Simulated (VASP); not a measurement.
# In (Fd-3m) in VASP: further runs, part 2 of 3

VASP 6.6.1.

### Step 4. Electric field gradients, PBE (volume scaled by 1.03)

INCAR reads:

```
SYSTEM = In
ALGO = Normal
EDIFF = 1E-8
ENCUT = 520
GGA = PE
ISIF = 2
ISMEAR = -1
LASPH = .True.
LCHARG = .False.
LEFG = .True.
LREAL = .False.
LWAVE = .False.
NBANDS = 20
NELM = 80
PREC = Accurate
SIGMA = 0.05
```

KPOINTS reads:

```
k-points
0
Gamma
  9 9 9
  0 0 0
```

POSCAR reads:

```
In
1.0
    0.0000000000      3.3980901535      3.3980901535
    3.3980901535      0.0000000000      3.3980901535
    3.3980901535      3.3980901535      0.0000000000
In
2
Direct
    0.0000000000      0.0000000000      0.0000000000
    0.2500000000      0.2500000000      0.2500000000
```

Potentials or basis: VASP PAW PBE potentials, release 64 (In_d).

Launch:

```bash
cat potpaw_PBE.64/In_d/POTCAR > POTCAR
mpirun -np 1 vasp_std > vasp.out
```

OUTCAR:

```text
SYSTEM = In
   EDIFF = 1E-8
   ENCUT = 520
   GGA = PE
   ISIF = 2
   ISMEAR = -1
   LASPH = .True.
   LREAL = .False.
   NELM = 80
   PREC = Accurate

 ion  position               nearest neighbor table
   1  0.000  0.000  0.000-   2 2.94   2 2.94   2 2.94   2 2.94
   2  0.250  0.250  0.250-   1 2.94   1 2.94   1 2.94   1 2.94

  LATTYP: Found a face centered cubic cell.
 ALAT       =     6.7961803070

  Lattice vectors:

 A1 = (   0.0000000000,   3.3980901535,   3.3980901535)
 A2 = (   3.3980901535,   0.0000000000,   3.3980901535)
 A3 = (   3.3980901535,   3.3980901535,   0.0000000000)

Analysis of symmetry for initial positions (statically):
=====================================================================
 Subroutine PRICEL returns:
 Original cell was already a primitive cell.

 Routine SETGRP: Setting up the symmetry group for a
 face centered cubic supercell.

 Subroutine GETGRP returns: Found 48 space group operations
 (whereof 24 operations were pure point group operations)
 out of a pool of 48 trial point group operations.

The static configuration has the point symmetry T_d .
 The point group associated with its full space group is O_h .

Analysis of symmetry for dynamics (positions and initial velocities):
=====================================================================
 Subroutine PRICEL returns:
 Original cell was already a primitive cell.

 Routine SETGRP: Setting up the symmetry group for a
 face centered cubic supercell.

 Subroutine GETGRP returns: Found 48 space group operations
 (whereof 24 operations were pure point group operations)
 out of a pool of 48 trial point group operations.
[... 157 lines left out ...]
  band No.  band energies     occupation
      1     -11.1905      2.00000
      2     -11.1905      2.00000
      3     -11.1905      2.00000
      4     -11.1324      2.00000
      5     -11.1324      2.00000
      6     -10.7732      2.00000
[... 541 lines left out ...]
     19      13.0415      0.00000
     20      14.2361      0.00000

 [... further k-points ...]

------------------------ aborting loop because EDIFF is reached ----------------------------------------

  FORCE on cell =-STRESS in cart. coord.  units (eV):
  Direction    XX          YY          ZZ          XY          YZ          ZX
  --------------------------------------------------------------------------------------
  -------------------------------------------------------------------------------------
  Total       -0.3248657     -0.3248657     -0.3248657     -0.0000000      0.0000000      0.0000000
  in kB       -6.6325381     -6.6325381     -6.6325381     -0.0000000      0.0000000      0.0000000
  external PRESSURE =      -6.6325381 kB  Pullay stress =       0.0000000 kB

 VOLUME and BASIS-vectors are now :
 -----------------------------------------------------------------------------
  energy-cutoff  :      520.00
  volume of cell :       78.48
      direct lattice vectors                 reciprocal lattice vectors
     0.000000000  3.398090154  3.398090154    -0.147141476  0.147141476  0.147141476
     3.398090154  0.000000000  3.398090154     0.147141476 -0.147141476  0.147141476
     3.398090154  3.398090154  0.000000000     0.147141476  0.147141476 -0.147141476

 POSITION                                       TOTAL-FORCE (eV/Angst)
 -----------------------------------------------------------------------------------
      0.00000      0.00000      0.00000         0.000000      0.000000      0.000000
      1.69905      1.69905      1.69905        -0.000000     -0.000000     -0.000000
 -----------------------------------------------------------------------------------
    total drift:                                0.000000      0.000000      0.000000

  FREE ENERGIE OF THE ION-ELECTRON SYSTEM (eV)
  ---------------------------------------------------
  free  energy   TOTEN  =        -4.4440225595 eV

  energy  without entropy=       -4.4268285054  energy(sigma->0) =       -4.43542553

 Electric field gradients (V/A^2)
---------------------------------------------------------------------
 ion       V_xx      V_yy      V_zz      V_xy      V_xz      V_yz
---------------------------------------------------------------------
   1      -0.000     0.000    -0.000    -0.000    -0.000    -0.000
   2      -0.000     0.000    -0.000    -0.000    -0.000    -0.000
---------------------------------------------------------------------

 Electric field gradients after diagonalization (V/A^2)
 (convention: |V_zz| > |V_xx| > |V_yy|)
----------------------------------------------------------------------
 ion       V_xx      V_yy      V_zz     asymmetry (V_yy - V_xx)/ V_zz
----------------------------------------------------------------------
   1       0.000     0.000    -0.000       0.000
   2       0.000     0.000    -0.000       0.000
----------------------------------------------------------------------

           NMR quadrupolar parameters

 Cq : quadrupolar parameter    Cq=e*Q*V_zz/h
 eta: asymmetry parameters     (V_yy - V_xx)/ V_zz
 Q  : nuclear electric quadrupole moment in mb (millibarn)
----------------------------------------------------------------------
 ion       Cq(MHz)       eta       Q (mb)
----------------------------------------------------------------------
   1      -0.000       0.000       1.000
   2      -0.000       0.000       1.000
----------------------------------------------------------------------
```

OSZICAR:

```text
N       E                     dE             d eps       ncg     rms          rms(c)
DAV:   1     0.211985215500E+03    0.21199E+03   -0.12609E+04  1400   0.155E+03
DAV:   2     0.128129274300E+02   -0.19917E+03   -0.19589E+03  1412   0.363E+02
DAV:   3    -0.383512749479E+01   -0.16648E+02   -0.16573E+02  1612   0.122E+02
DAV:   4    -0.441889588407E+01   -0.58377E+00   -0.58349E+00  1628   0.262E+01
DAV:   5    -0.446145051449E+01   -0.42555E-01   -0.42553E-01  2216   0.564E+00    0.298E+00
DAV:   6    -0.444262750948E+01    0.18823E-01   -0.63709E-02  1900   0.386E+00    0.145E+00
DAV:   7    -0.444314623329E+01   -0.51872E-03   -0.19630E-02  1896   0.201E+00    0.331E-01
DAV:   8    -0.444395826204E+01   -0.81203E-03   -0.22637E-03  1872   0.484E-01    0.452E-02
DAV:   9    -0.444401205094E+01   -0.53789E-04   -0.73986E-05  1796   0.672E-02    0.112E-02
DAV:  10    -0.444402061940E+01   -0.85685E-05   -0.12873E-05  1592   0.332E-02    0.866E-03
DAV:  11    -0.444402254373E+01   -0.19243E-05   -0.26138E-06  1748   0.831E-03    0.830E-04
DAV:  12    -0.444402245596E+01    0.87763E-07   -0.18579E-07  1636   0.222E-03    0.904E-04
DAV:  13    -0.444402247624E+01   -0.20275E-07   -0.51014E-09  1120   0.519E-04    0.575E-04
DAV:  14    -0.444402255693E+01   -0.80691E-07   -0.31695E-09   928   0.609E-04    0.126E-04
DAV:  15    -0.444402255952E+01   -0.25957E-08   -0.70745E-10   836   0.419E-04
   1 F= -.44440226E+01 E0= -.44354255E+01  d E =-.171941E-01
```

stdout:

```text
POSCAR found type information on POSCAR In
 POSCAR found :  1 types and       2 ions
 scaLAPACK will be used
 LDA part: xc-table for (Slater+PW92), standard interpolation
 POSCAR, INCAR and KPOINTS ok, starting setup
 FFT: planning ... GRIDC
 FFT: planning ... GRID_SOFT
 FFT: planning ... GRID
 WAVECAR not read
 entering main loop
ion   1

ion   2
```

It took 27 s on 1 thread of Intel Xeon Platinum 8559C (Emerald Rapids), shared host; peak memory 0.21 GiB.

What came out:

```
Free energy            : -4.4440 eV
Pressure               : -0.7 GPa
Band gap on the k mesh : zero (band 13 reaches 5.58 eV, above the bottom of band 14 at 2.71 eV)
```

Levels at points of the mesh, in eV from the Fermi level:
```tsv
k point	band 11	band 12	band 13	band 14	band 15	band 16
(0.00, 0.00, 0.00)	-7.72	1.68	2.16	2.16	2.16	3.83
```

Caveat: without QUAD_EFG the Cq values of the log hold for a quadrupole moment of 1 mb, not for the nuclei; spin-orbit coupling is left out, which moves the levels of the heavy elements.

### Step 5. Electric field gradients, PBE (volume scaled by 1.06)

INCAR reads:

```
PREC = Accurate
ENCUT = 520
EDIFF = 1E-8
ISMEAR = -1
SIGMA = 0.05
LREAL = F
LASPH = T
NELM = 100
ALGO = Normal
ISIF = 2
LWAVE = F
LCHARG = F
GGA = PE
LEFG = T
NBANDS = 20
```

KPOINTS reads:

```
Automatic mesh
0
Gamma
  9 9 9
```

POSCAR reads:

```
In
1.0
    0.0000000000      3.4307661018      3.4307661018
    3.4307661018      0.0000000000      3.4307661018
    3.4307661018      3.4307661018      0.0000000000
In
2
Direct
    0.0000000000      0.0000000000      0.0000000000
    0.2500000000      0.2500000000      0.2500000000
```

Potentials or basis: VASP PAW PBE potentials, release 64 (In_d).

Launch:

```bash
cat potpaw_PBE.64/In_d/POTCAR > POTCAR
mpirun -np 1 vasp_std > vasp.out
```

OUTCAR:

```text
PREC = Accurate
   ENCUT = 520
   EDIFF = 1E-8
   ISMEAR = -1
   LREAL = F
   LASPH = T
   NELM = 100
   ISIF = 2
   GGA = PE

 ion  position               nearest neighbor table
   1  0.000  0.000  0.000-   2 2.97   2 2.97   2 2.97   2 2.97
   2  0.250  0.250  0.250-   1 2.97   1 2.97   1 2.97   1 2.97

  LATTYP: Found a face centered cubic cell.
 ALAT       =     6.8615322036

  Lattice vectors:

 A1 = (   0.0000000000,   3.4307661018,   3.4307661018)
 A2 = (   3.4307661018,   0.0000000000,   3.4307661018)
 A3 = (   3.4307661018,   3.4307661018,   0.0000000000)

Analysis of symmetry for initial positions (statically):
=====================================================================
 Subroutine PRICEL returns:
 Original cell was already a primitive cell.

 Routine SETGRP: Setting up the symmetry group for a
 face centered cubic supercell.

[... 740 lines left out ...]
  energy-cutoff  :      520.00
  volume of cell :       80.76
      direct lattice vectors                 reciprocal lattice vectors
     0.000000000  3.430766102  3.430766102    -0.145740043  0.145740043  0.145740043
     3.430766102  0.000000000  3.430766102     0.145740043 -0.145740043  0.145740043
     3.430766102  3.430766102  0.000000000     0.145740043  0.145740043 -0.145740043

 POSITION                                       TOTAL-FORCE (eV/Angst)
 -----------------------------------------------------------------------------------
      0.00000      0.00000      0.00000         0.000000      0.000000      0.000000
      1.71538      1.71538      1.71538        -0.000000     -0.000000     -0.000000
 -----------------------------------------------------------------------------------
    total drift:                                0.000000      0.000000      0.000000

  FREE ENERGIE OF THE ION-ELECTRON SYSTEM (eV)
  ---------------------------------------------------
  free  energy   TOTEN  =        -4.4314858258 eV

  energy  without entropy=       -4.4134319456  energy(sigma->0) =       -4.42245889

 Electric field gradients (V/A^2)
---------------------------------------------------------------------
 ion       V_xx      V_yy      V_zz      V_xy      V_xz      V_yz
---------------------------------------------------------------------
   1       0.000    -0.000    -0.000    -0.001    -0.001    -0.001
   2       0.000    -0.000    -0.000    -0.001    -0.001    -0.001
---------------------------------------------------------------------

 Electric field gradients after diagonalization (V/A^2)
 (convention: |V_zz| > |V_xx| > |V_yy|)
----------------------------------------------------------------------
 ion       V_xx      V_yy      V_zz     asymmetry (V_yy - V_xx)/ V_zz
----------------------------------------------------------------------
   1       0.001     0.001    -0.002       0.000
   2       0.001     0.001    -0.002       0.000
----------------------------------------------------------------------

           NMR quadrupolar parameters

 Cq : quadrupolar parameter    Cq=e*Q*V_zz/h
 eta: asymmetry parameters     (V_yy - V_xx)/ V_zz
 Q  : nuclear electric quadrupole moment in mb (millibarn)
----------------------------------------------------------------------
 ion       Cq(MHz)       eta       Q (mb)
----------------------------------------------------------------------
   1      -0.000       0.000       1.000
   2      -0.000       0.000       1.000
----------------------------------------------------------------------
```

Run time: 27 s. Hardware: 1 thread of Intel Xeon Platinum 8559C (Emerald Rapids), shared host; peak memory 0.21 GiB.

What came out:

| Item | Value |
| --- | --- |
| Free energy | -4.4315 eV |
| Pressure | -1.2 GPa |
| Band gap on the k mesh | zero (band 13 reaches 5.31 eV, above the bottom of band 14 at 2.55 eV) |

Levels at points of the mesh, in eV from the Fermi level:
| k point | band 11 | band 12 | band 13 | band 14 | band 15 | band 16 |
| --- | --- | --- | --- | --- | --- | --- |
| (0.00, 0.00, 0.00) | -7.61 | 1.44 | 2.09 | 2.09 | 2.09 | 3.76 |

Caveat: without QUAD_EFG the Cq values of the log hold for a quadrupole moment of 1 mb, not for the nuclei; spin-orbit coupling is left out, which moves the levels of the heavy elements.

(Part 2 of 3 ends here.)
